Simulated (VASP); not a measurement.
A run of VASP 6.6.1:

INCAR

```
PREC = Accurate ; ENCUT = 520
EDIFF = 1E-6 ; ISMEAR = 0
SIGMA = 0.05 ; LREAL = F
LASPH = T ; NELM = 150
ALGO = Normal ; ISIF = 2
LWAVE = F ; LCHARG = F
ISPIN = 2 ; MAGMOM = 7 0
LORBIT = 11 ; LMAXMIX = 6
LDAU = T ; LDAUTYPE = 2
LDAUL = 3 -1 ; LDAUU = 4 0
LDAUJ = 0 0 ; LDAUPRINT = 1
GGA = PE ; NBANDS = 23
```

File KPOINTS:

```
Automatic mesh
0
Gamma
  4 4 4
```

POSCAR

```
CmTe
1.0
    0.0000000000      3.6416013564      3.6416013564
    3.6416013564      0.0000000000      3.6416013564
    3.6416013564      3.6416013564      0.0000000000
Cm Te
1 1
Direct
    0.0000000000      0.0000000000      0.0000000000
    0.2500000000      0.2500000000      0.2500000000
```

Potentials or basis: VASP PAW PBE potentials, release 64 (Cm, Te).

The run is started by

```bash
$ cat potpaw_PBE.64/Cm/POTCAR potpaw_PBE.64/Te/POTCAR > POTCAR
$ mpirun -np 1 vasp_std > vasp.out
```

Hardware: 1 thread of Intel(R) Xeon(R) 6975P-C (Granite Rapids), on a shared host.

Q: Estimate the wall time of this run.

A: Run time: 2.3 min on 1 thread of Intel(R) Xeon(R) 6975P-C (Granite Rapids), on a shared host, peak memory 0.31 GiB. Counts: scf iterations 67, k points 8.
